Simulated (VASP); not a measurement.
# GaCo (Pm-3m) in VASP: vibrations by perturbation theory with PBE

Aim: the vibrations by perturbation theory of GaCo with PBE.

Program: VASP 6.6.1. These are calculated values, not measurements. Logs are shortened: lines on timing, memory, paths and dates and some standing lists are left out, and cuts for length are marked.

### 1 The cell of the first run

Symmetry: Pm-3m, No. 221, cubic system. Conventional cell: a = 2.882 Å, b = 2.882 Å, c = 2.882 Å, α = 90.00°, β = 90.00°, γ = 90.00°. Within 3.3 Å of Ga (site symmetry m-3m) lie 8 Co at 2.50 Å and 6 Ga at 2.88 Å. Co (site symmetry m-3m) has 8 Ga at 2.50 Å and 6 Co at 2.88 Å within 3.3 Å.

### 2 Vibrations by perturbation theory, PBE

INCAR reads:

```
SYSTEM = GaCo
PREC = Accurate
ENCUT = 520
EDIFF = 1E-8
ISMEAR = 0
SIGMA = 0.2
LREAL = .FALSE.
LASPH = .TRUE.
NELM = 80
ALGO = Normal
ISIF = 2
LWAVE = .FALSE.
LCHARG = .FALSE.
GGA = PE
NBANDS = 18
IBRION = 8
NSW = 1
```

KPOINTS reads:

```
Automatic mesh
0
G
  20 20 20
  0 0 0
```

POSCAR reads:

```
GaCo
1.0
    2.8820550020      0.0000000000      0.0000000000
    0.0000000000      2.8820550020      0.0000000000
    0.0000000000      0.0000000000      2.8820550020
Ga Co
1 1
Direct
    0.5000000000      0.5000000000      0.5000000000
    0.0000000000      0.0000000000      0.0000000000
```

Potentials or basis: VASP PAW PBE potentials, release 64 (Ga_d, Co).

Launch:

```sh
$ cat potpaw_PBE.64/Ga_d/POTCAR potpaw_PBE.64/Co/POTCAR > POTCAR
$ mpirun -np 1 vasp_std > vasp.out
```

OUTCAR:

```text
SYSTEM = GaCo
   PREC = Accurate
   ENCUT = 520
   EDIFF = 1E-8
   ISMEAR = 0
   LREAL = .FALSE.
   LASPH = .TRUE.
   NELM = 80
   ISIF = 2
   GGA = PE
   IBRION = 8
   NSW = 1

 ion  position               nearest neighbor table
   1  0.500  0.500  0.500-   2 2.50   2 2.50   2 2.50   2 2.50   2 2.50   2 2.50   2 2.50   2 2.50

   2  0.000  0.000  0.000-   1 2.50   1 2.50   1 2.50   1 2.50   1 2.50   1 2.50   1 2.50   1 2.50

  LATTYP: Found a simple cubic cell.
 ALAT       =     2.8820550020

  Lattice vectors:

 A1 = (   2.8820550020,   0.0000000000,   0.0000000000)
 A2 = (   0.0000000000,   2.8820550020,   0.0000000000)
 A3 = (   0.0000000000,   0.0000000000,   2.8820550020)

Analysis of symmetry for initial positions (statically):
=====================================================================
 Subroutine PRICEL returns:
 Original cell was already a primitive cell.

 Routine SETGRP: Setting up the symmetry group for a
 simple cubic supercell.

 Subroutine GETGRP returns: Found 48 space group operations
 (whereof 48 operations were pure point group operations)
 out of a pool of 48 trial point group operations.

The static configuration has the point symmetry O_h .

Analysis of symmetry for dynamics (positions and initial velocities):
=====================================================================
 Subroutine PRICEL returns:
 Original cell was already a primitive cell.

 Routine SETGRP: Setting up the symmetry group for a
 simple cubic supercell.

 Subroutine GETGRP returns: Found 48 space group operations
 (whereof 48 operations were pure point group operations)
 out of a pool of 48 trial point group operations.

The dynamic configuration has the point symmetry O_h .

 Subroutine INISYM returns: Found 48 space group operations
 (whereof 48 operations are pure point group operations),
 and found     1 'primitive' translations

----------------------------------------------------------------------------------------

                                     Primitive cell

  volume of cell :      23.9390

  direct lattice vectors                    reciprocal lattice vectors
     2.882055002  0.000000000  0.000000000     0.346974641  0.000000000  0.000000000
     0.000000000  2.882055002  0.000000000     0.000000000  0.346974641  0.000000000
     0.000000000  0.000000000  2.882055002     0.000000000  0.000000000  0.346974641

  length of vectors
     2.882055002  2.882055002  2.882055002     0.346974641  0.346974641  0.346974641

  position of ions in fractional coordinates (direct lattice)
     0.500000000  0.500000000  0.500000000
     0.000000000  0.000000000  0.000000000

  ion indices of the primitive-cell ions
   primitive index   ion index
                 1           1
                 2           2

----------------------------------------------------------------------------------------

 KPOINTS: Automatic mesh

Automatic generation of k-mesh.
 Grid dimensions read from file:
 generate k-points for:   20   20   20

 Generating k-lattice:

  Cartesian coordinates                     Fractional coordinates (reciprocal lattice)
     0.017348732  0.000000000  0.000000000     0.050000000  0.000000000  0.000000000
[... 77 lines left out ...]
   IMIX   =      4    mixing-type and parameters
     AMIX     =   0.40;   BMIX     =  1.00
     AMIX_MAG =   1.60;   BMIX_MAG =  1.00
  volume/ion in A,a.u.               =      11.97        80.77
  Fermi-wavevector in a.u.,A,eV,Ry     =   1.591647  3.007777 34.468192  2.533341
  Thomas-Fermi vector in A             =   2.690155
   LORBIT       =      0    0 simple, 1 ext, 2 COOP (PROOUT), +10 PAW based schemes
   GGA     = PE    functional components
   LHFCALC =     F    Hartree Fock is set to
   AEXX    =    0.0000 exact exchange contribution
   IVDW    =     0    specifies the selected vdW correction
   LEPSILON=     F    determine dielectric tensor
   LRPA    =     F    only Hartree local field effects (RPA)
 non-spin polarized calculation
 Gauss-broadening in eV      SIGMA  =   0.20
  energy-cutoff  :      520.00
  volume of cell :       23.94
 maximum number of plane-waves:       661
 NGX is ok and might be reduce to    24
   NGX = 11   NGY = 11   NGZ = 11

--------------------------------------- Ionic step        1  -------------------------------------------

 number of electron      22.0000019 magnetization

 Free energy of the ion-electron system (eV)
  ---------------------------------------------------
  ext. energy  EPLUGINS =         0.00000000
  ---------------------------------------------------
  free energy    TOTEN  =       -10.49094795 eV

  energy without entropy =      -10.46582981  energy(sigma->0) =      -10.47838888

 E-fermi :   9.7130     XC(G=0): -13.1652

 val. band max:        9.6966893242   @ k =   0.5000   0.5000   0.2000
 cond. band min:       9.7227714756   @ k =   0.4500   0.3500   0.0000
 fundamental gap:      0.0260821514
 Fermi energy:         9.7130298051

 k-point     1 :       0.0000    0.0000    0.0000
  band No.  band energies     occupation
      1      -5.4380      2.00000
      2      -5.4380      2.00000
      3      -5.0956      2.00000
      4      -5.0956      2.00000
      5      -5.0956      2.00000
      6      -2.3112      2.00000
[... 481 lines left out ...]
      5      -5.0979      2.00000
      6      -1.3724      2.00000
[... 10 lines left out ...]
     17      26.1646      0.00000
     18      26.8019      0.00000

 [... further k-points ...]

------------------------ aborting loop because EDIFF is reached ----------------------------------------

  FORCE on cell =-STRESS in cart. coord.  units (eV):
  Direction    XX          YY          ZZ          XY          YZ          ZX
  --------------------------------------------------------------------------------------
  -------------------------------------------------------------------------------------
  Total        0.0346120      0.0346120      0.0346120      0.0000000      0.0000000     -0.0000000
  in kB        2.3164895      2.3164895      2.3164895      0.0000000      0.0000000     -0.0000000
  external PRESSURE =       2.3164895 kB  Pullay stress =       0.0000000 kB

 VOLUME and BASIS-vectors are now :
 -----------------------------------------------------------------------------
  energy-cutoff  :      520.00
  volume of cell :       23.94
      direct lattice vectors                 reciprocal lattice vectors
     2.882055002  0.000000000  0.000000000     0.346974641  0.000000000  0.000000000
     0.000000000  2.882055002  0.000000000     0.000000000  0.346974641  0.000000000
     0.000000000  0.000000000  2.882055002     0.000000000  0.000000000  0.346974641

 POSITION                                       TOTAL-FORCE (eV/Angst)
 -----------------------------------------------------------------------------------
      1.44103      1.44103      1.44103         0.000000      0.000000      0.000000
      0.00000      0.00000      0.00000         0.000000      0.000000      0.000000
 -----------------------------------------------------------------------------------
    total drift:                                0.000000      0.000000     -0.000000

  FREE ENERGIE OF THE ION-ELECTRON SYSTEM (eV)
  ---------------------------------------------------
  free  energy   TOTEN  =       -10.4909479454 eV

  energy  without entropy=      -10.4658298056  energy(sigma->0) =      -10.47838888

[... ionic steps 2 to 3 ...]

--------------------------------------- Ionic step        4  -------------------------------------------

------------------------ aborting loop because EDIFF is reached ----------------------------------------

[... ionic steps 5 to 6 ...]

--------------------------------------- Ionic step        7  -------------------------------------------

 Free energy of the ion-electron system (eV)
  ---------------------------------------------------
  ---------------------------------------------------
  free energy    TOTEN  =        -0.16800558 eV

  energy without entropy =       -0.16800558

------------------------ aborting loop because EDIFF is reached ----------------------------------------

 INTERNAL STRAIN TENSOR  FOR ION    2  DIRECTION 1   (eV/Angst):
 -----------------------------------------------------------------------------
     0.01426  0.00000 -0.00000
     0.00000  0.01304  0.00000
    -0.00000  0.00000  0.01304

 INTERNAL STRAIN TENSOR FOR ION    2 for displacements in x,y,z  (eV/Angst):
          X           Y           Z          XY          YZ          ZX
  --------------------------------------------------------------------------------
  x     0.00000     0.00000     0.00000     0.00000     0.00000     0.00000
  y     0.00000     0.00000     0.00000     0.00000     0.00000     0.00000
  z     0.00000     0.00000     0.00000     0.00000     0.00000     0.00000

 SECOND DERIVATIVES (NOT SYMMETRIZED)
 ------------------------------------
               1X          1Y          1Z          2X          2Y          2Z
  1X    -6.175907    0.000000    0.000000    6.175907   -0.000000    0.000000
  1Y    -0.000000   -6.175907    0.000000    0.000000    6.175907   -0.000000
  1Z     0.000000    0.000000   -6.175907    0.000000    0.000000    6.175907
  2X     6.141165   -0.000000    0.000000   -6.141165    0.000000   -0.000000
  2Y    -0.000000    6.141165    0.000000    0.000000   -6.141165   -0.000000
  2Z     0.000000    0.000000    6.141165   -0.000000   -0.000000   -6.141165

 Eigenvectors and eigenvalues of the dynamical matrix
 ----------------------------------------------------

   1 f  =    6.864142 THz    43.128674 2PiTHz  228.963120 cm-1    28.387796 meV
             X         Y         Z           dx          dy          dz
      1.441028  1.441028  1.441028    -0.000000   -0.000000   -0.677840
      0.000000  0.000000  0.000000     0.000000   -0.000000    0.735209
[... 21 lines left out ...]
   6 f/i=    0.009649 THz     0.060625 2PiTHz    0.321848 cm-1     0.039904 meV
             X         Y         Z           dx          dy          dz
      1.441028  1.441028  1.441028     0.012815   -0.384568   -0.626479
      0.000000  0.000000  0.000000     0.011815   -0.354560   -0.577594

--------------------------------------------------------------------------------------------------------

 ELASTIC MODULI CONTR FROM IONIC RELAXATION (kBar)
 Direction    XX          YY          ZZ          XY          YZ          ZX
 --------------------------------------------------------------------------------
 XX           0.0000      0.0000      0.0000      0.0000      0.0000      0.0000
 YY           0.0000      0.0000      0.0000      0.0000      0.0000      0.0000
 ZZ           0.0000      0.0000      0.0000      0.0000      0.0000      0.0000
 XY           0.0000      0.0000      0.0000      0.0000      0.0000      0.0000
 YZ           0.0000      0.0000      0.0000      0.0000      0.0000      0.0000
 ZX           0.0000      0.0000      0.0000      0.0000      0.0000      0.0000
 --------------------------------------------------------------------------------
```

It took 5.3 min on 1 thread of Intel Xeon 6975P-C (Granite Rapids), shared host; peak memory 0.72 GiB.

Results:

```
Highest phonon frequency at Γ : 229 cm⁻¹
```

Phonon frequencies in cm⁻¹ (negative: imaginary):
```csv
q point,frequencies
"(0.000, 0.000, 0.000)",0 0 0 229 229 229
```

Caveat: the run has no spin polarisation. Spin polarisation is off, so any magnetic state and its effect on volume and gap are missing.
